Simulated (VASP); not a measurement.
# Co (Fd-3m) in VASP: further runs

The runs below take Co through single point, with PBE.

Program: VASP 6.6.1. These are calculated values, not measurements. Logs are shortened: lines on timing, memory, paths and dates and some standing lists are left out, and cuts for length are marked.

## Step 1: The cell of the first run

It takes space group Fd-3m (No. 227, cubic). Conventional cell: a = 4.925 Å, b = 4.925 Å, c = 4.925 Å, α = 90.00°, β = 90.00°, γ = 90.00°. Within 2.8 Å of Co (site symmetry -43m) lie 4 Co at 2.13 Å.

## Step 2: Single point, PBE

INCAR reads:

```
SYSTEM = Co
ALGO = Normal ; EDIFF = 1E-6
ENCUT = 520 ; GGA = PE
ISIF = 2 ; ISMEAR = -1
LASPH = .True. ; LCHARG = .False.
LREAL = .False. ; LWAVE = .False.
NBANDS = 16 ; NELM = 100
PREC = Accurate ; SIGMA = 0.1
```

KPOINTS reads:

```
k-points
0
Gamma
  11 11 11
  0 0 0
```

POSCAR reads:

```
Co
1.0
    0.0000000000      2.4626286587      2.4626286587
    2.4626286587      0.0000000000      2.4626286587
    2.4626286587      2.4626286587      0.0000000000
Co
2
Direct
    0.1250000000      0.1250000000      0.1250000000
    0.8750000000      0.8750000000      0.8750000000
```

Potentials or basis: VASP PAW PBE potentials, release 64 (Co).

The run is started by

```sh
> cat potpaw_PBE.64/Co/POTCAR > POTCAR
> mpirun -np 1 vasp_std > vasp.out
```

OUTCAR:

```text
SYSTEM = Co
   EDIFF = 1E-6
   ENCUT = 520
   GGA = PE
   ISIF = 2
   ISMEAR = -1
   LASPH = .True.
   LREAL = .False.
   NELM = 100
   PREC = Accurate

 ion  position               nearest neighbor table
   1  0.125  0.125  0.125-   2 2.13   2 2.13   2 2.13   2 2.13
   2  0.875  0.875  0.875-   1 2.13   1 2.13   1 2.13   1 2.13

  LATTYP: Found a face centered cubic cell.
 ALAT       =     4.9252573174

  Lattice vectors:

 A1 = (   0.0000000000,   2.4626286587,   2.4626286587)
 A2 = (   2.4626286587,   0.0000000000,   2.4626286587)
 A3 = (   2.4626286587,   2.4626286587,   0.0000000000)

Analysis of symmetry for initial positions (statically):
=====================================================================
 Subroutine PRICEL returns:
 Original cell was already a primitive cell.

 Routine SETGRP: Setting up the symmetry group for a
 face centered cubic supercell.

 Subroutine GETGRP returns: Found 48 space group operations
 (whereof 12 operations were pure point group operations)
 out of a pool of 48 trial point group operations.

The static configuration has the point symmetry D_3d.
 The point group associated with its full space group is O_h .

Analysis of symmetry for dynamics (positions and initial velocities):
=====================================================================
 Subroutine PRICEL returns:
 Original cell was already a primitive cell.

 Routine SETGRP: Setting up the symmetry group for a
 face centered cubic supercell.

 Subroutine GETGRP returns: Found 48 space group operations
 (whereof 12 operations were pure point group operations)
 out of a pool of 48 trial point group operations.

The dynamic configuration has the point symmetry D_3d.
 The point group associated with its full space group is O_h .

 Subroutine INISYM returns: Found 48 space group operations
 (whereof 12 operations are pure point group operations),
 and found     1 'primitive' translations

----------------------------------------------------------------------------------------

                                     Primitive cell

  volume of cell :      29.8694

  direct lattice vectors                    reciprocal lattice vectors
     0.000000000  2.462628659  2.462628659    -0.203035077  0.203035077  0.203035077
     2.462628659  0.000000000  2.462628659     0.203035077 -0.203035077  0.203035077
     2.462628659  2.462628659  0.000000000     0.203035077  0.203035077 -0.203035077

  length of vectors
     3.482682848  3.482682848  3.482682848     0.351667070  0.351667070  0.351667070

  position of ions in fractional coordinates (direct lattice)
     0.125000000  0.125000000  0.125000000
     0.875000000  0.875000000  0.875000000

  ion indices of the primitive-cell ions
   primitive index   ion index
                 1           1
                 2           2

----------------------------------------------------------------------------------------

 KPOINTS: k-points

Automatic generation of k-mesh.
 Grid dimensions read from file:
 generate k-points for:   11   11   11

 Generating k-lattice:

  Cartesian coordinates                     Fractional coordinates (reciprocal lattice)
    -0.018457734  0.018457734  0.018457734     0.090909091  0.000000000  0.000000000
     0.018457734 -0.018457734  0.018457734     0.000000000  0.090909091  0.000000000
     0.018457734  0.018457734 -0.018457734     0.000000000  0.000000000  0.090909091

  Length of vectors
     0.031969734  0.031969734  0.031969734

  Shift w.r.t. Gamma in fractional coordinates (k-lattice)
     0.000000000  0.000000000  0.000000000

 Subroutine IBZKPT returns following result:
 ===========================================

 Found     56 irreducible k-points:

 Following reciprocal coordinates:
            Coordinates               Weight
  0.000000  0.000000  0.000000      1.000000
  0.090909  0.000000  0.000000      8.000000
  0.181818  0.000000  0.000000      8.000000
  0.272727  0.000000  0.000000      8.000000
  0.363636  0.000000  0.000000      8.000000
  0.454545  0.000000  0.000000      8.000000
[... 16 lines left out ...]
 -0.272727  0.181818  0.000000     24.000000
 -0.181818  0.181818  0.000000     12.000000
 [... further k-points ...]
   k-points           NKPTS =     56   k-points in BZ     NKDIM =     56   number of bands    NBANDS=     16
   number of dos      NEDOS =    301   number of ions     NIONS =      2
   total plane-waves  NPLWV =  21952
   dimension x,y,z NGX =    28 NGY =   28 NGZ =   28
   dimension x,y,z NGXF=    56 NGYF=   56 NGZF=   56
   ions per type =               2
   NGX,Y,Z   is equivalent  to a cutoff of  13.37, 13.37, 13.37 a.u.
   NGXF,Y,Z  is equivalent  to a cutoff of  26.73, 26.73, 26.73 a.u.
 SYSTEM =  Co
   PREC   = accura    normal or accurate (medium, high low for compatibility)
   ISTART =      0    job   : 0-new  1-cont  2-samecut
   ICHARG =      2    charge: 1-file 2-atom 10-const
   ISPIN  =      1    spin polarized calculation?
   LNONCOLLINEAR =      F non collinear calculations
   LSORBIT =      F    spin-orbit coupling
   LASPH  =      T    aspherical Exc in radial PAW
   ENCUT  =  520.0 eV  38.22 Ry    6.18 a.u.   6.48  6.48  6.48*2*pi/ulx,y,z
   NELM   =    100;   NELMIN=  2; NELMDL= -5     # of ELM steps
   EDIFF  = 0.1E-05   stopping-criterion for ELM
   LREAL  =      F    real-space projection
   EDIFFG = 0.1E-04   stopping-criterion for IOM
   NSW    =      0    number of steps for IOM
   IBRION =     -1    ionic relax: 0-MD 1-quasi-New 2-CG
   NFREE  =      0    steps in history (QN), initial steepest desc. (CG)
   ISIF   =      2    stress and relaxation
   ISYM   =      2    0-nonsym 1-usesym 2-fastsym
   POTIM  = 0.5000    time-step for ionic-motion
   TEBEG  =    0.0;   TEEND  =   0.0 temperature during run
   PSTRESS=    0.0 pullay stress
   NELECT =      18.0000    total number of electrons
   NUPDOWN=      -1.0000    fix difference up-down
   EMIN   =  10.00;   EMAX   =-10.00  energy-range for DOS
   EFERMI =   0.00;   METHOD = LEGACY
   ISMEAR =    -1;   SIGMA  =   0.10  broadening in eV -4-tet -1-fermi 0-gaus
   EFERMI_NEDOS =   21; number of points for ismear=-14 and -15
   IALGO  =     38    algorithm
   IMIX   =      4    mixing-type and parameters
     AMIX     =   0.40;   BMIX     =  1.00
     AMIX_MAG =   1.60;   BMIX_MAG =  1.00
  volume/ion in A,a.u.               =      14.93       100.78
  Fermi-wavevector in a.u.,A,eV,Ry     =   1.382792  2.613097 26.015872  1.912113
  Thomas-Fermi vector in A             =   2.507450
   LORBIT       =      0    0 simple, 1 ext, 2 COOP (PROOUT), +10 PAW based schemes
   GGA     = PE    functional components
   LHFCALC =     F    Hartree Fock is set to
   AEXX    =    0.0000 exact exchange contribution
   IVDW    =     0    specifies the selected vdW correction
   LEPSILON=     F    determine dielectric tensor
   LRPA    =     F    only Hartree local field effects (RPA)
 non-spin polarized calculation
  energy-cutoff  :      520.00
  volume of cell :       29.87
 maximum number of plane-waves:       822
 NGX is ok and might be reduce to    28
   NGX = 13   NGY = 13   NGZ = 13

 number of electron      17.9999993 magnetization

 Free energy of the ion-electron system (eV)
  ---------------------------------------------------
  ext. energy  EPLUGINS =         0.00000000
  ---------------------------------------------------
  free energy    TOTEN  =       -11.46396734 eV

  energy without entropy =      -11.32030177  energy(sigma->0) =      -11.39213455

 E-fermi :   6.2816     XC(G=0): -11.3278

 val. band max:        6.2460268601   @ k =  -0.1818   0.1818   0.0000
 cond. band min:       6.2911702054   @ k =   0.4545   0.1818   0.0000
 fundamental gap:      0.0451433453
 Fermi energy:         6.2816079406

 k-point     1 :       0.0000    0.0000    0.0000
  band No.  band energies     occupation
      1      -0.5731      2.00000
      2       3.2943      2.00000
      3       3.2943      2.00000
      4       3.4493      2.00000
      5       3.4493      2.00000
      6       3.4493      2.00000
[... 8 lines left out ...]
     15      19.8323      0.00000
     16      19.8323      0.00000

 k-point     2 :       0.0909    0.0000    0.0000
  band No.  band energies     occupation
      1      -0.4104      2.00000
      2       3.2000      2.00000
      3       3.2000      2.00000
      4       3.4578      2.00000
      5       3.5810      2.00000
      6       3.5810      2.00000
[... 8 lines left out ...]
     15      20.5848      0.00000
     16      20.9728      0.00000

 k-point     3 :       0.1818    0.0000    0.0000
  band No.  band energies     occupation
      1       0.0652      2.00000
      2       3.1224      2.00000
      3       3.1224      2.00000
      4       3.4923      2.00000
      5       3.7394      2.00000
      6       3.7394      2.00000
[... 8 lines left out ...]
     15      20.0375      0.00000
     16      21.7999      0.00000

 k-point     4 :       0.2727    0.0000    0.0000
  band No.  band energies     occupation
      1       0.8079      2.00000
      2       3.1231      2.00000
      3       3.1231      2.00000
      4       3.5651      2.00000
      5       3.7901      2.00000
      6       3.7901      2.00000
[... 8 lines left out ...]
     15      19.4721      0.00000
     16      21.0114      0.00000
[... 324 lines left out ...]
 k-point    22 :      -0.3636    0.1818    0.0000
  band No.  band energies     occupation
      1       2.4819      2.00000
      2       3.1253      2.00000
      3       3.1896      2.00000
      4       3.3823      2.00000
      5       3.7947      2.00000
      6       4.0796      2.00000
[... 8 lines left out ...]
     15      17.8934      0.00000
     16      21.8757      0.00000

 k-point    23 :      -0.2727    0.1818    0.0000
  band No.  band energies     occupation
      1       1.8235      2.00000
      2       2.9970      2.00000
      3       3.3102      2.00000
      4       3.4020      2.00000
      5       3.7077      2.00000
      6       4.1703      2.00000
[... 8 lines left out ...]
     15      18.4337      0.00000
     16      21.6847      0.00000

 k-point    24 :      -0.1818    0.1818    0.0000
  band No.  band energies     occupation
      1       1.0488      2.00000
      2       2.9456      2.00000
      3       3.3118      2.00000
      4       3.4351      2.00000
      5       3.7063      2.00000
      6       4.0990      2.00000
[... 8 lines left out ...]
     15      19.1671      0.00000
     16      21.4965      0.00000

 [... further k-points ...]
[... 5 lines left out ...]
  --------------------------------------------------------------------------------------
  -------------------------------------------------------------------------------------
  Total       -0.1762382     -0.1762382     -0.1762382     -0.0000000     -0.0000000      0.0000000
  in kB       -9.4533103     -9.4533103     -9.4533103     -0.0000000     -0.0000000      0.0000000
  external PRESSURE =      -9.4533103 kB  Pullay stress =       0.0000000 kB

 VOLUME and BASIS-vectors are now :
 -----------------------------------------------------------------------------
  energy-cutoff  :      520.00
  volume of cell :       29.87
      direct lattice vectors                 reciprocal lattice vectors
     0.000000000  2.462628659  2.462628659    -0.203035077  0.203035077  0.203035077
     2.462628659  0.000000000  2.462628659     0.203035077 -0.203035077  0.203035077
     2.462628659  2.462628659  0.000000000     0.203035077  0.203035077 -0.203035077

 POSITION                                       TOTAL-FORCE (eV/Angst)
 -----------------------------------------------------------------------------------
      0.61566      0.61566      0.61566        -0.000000     -0.000000     -0.000000
      4.30960      4.30960      4.30960         0.000000      0.000000      0.000000
 -----------------------------------------------------------------------------------
    total drift:                                0.000000      0.000000     -0.000000

  FREE ENERGIE OF THE ION-ELECTRON SYSTEM (eV)
  ---------------------------------------------------
  free  energy   TOTEN  =       -11.4639673356 eV

  energy  without entropy=      -11.3203017731  energy(sigma->0) =      -11.39213455
```

Run time: 16 s. Hardware: 1 thread of Intel Xeon 6975P-C, shared host; peak memory 0.17 GiB.

What came out:

```
Free energy            : -11.4640 eV
Pressure               : -0.9 GPa
Band gap on the k mesh : zero (band 9 reaches 6.71 eV, above the bottom of band 10 at 6.03 eV)
```

Levels at points of the mesh, in eV from the Fermi level:
```csv
k point,band 5,band 6,band 7,band 8,band 9,band 10,band 11,band 12,band 13,band 14
"(0.00, 0.00, 0.00)",-2.83,-2.83,-1.03,-1.03,-1.03,0.29,0.29,13.25,13.25,13.25
```

Caveat: the run has no spin polarisation. Spin polarisation is off, so any magnetic state and its effect on volume and gap are missing.

[end of part 1 of 2]
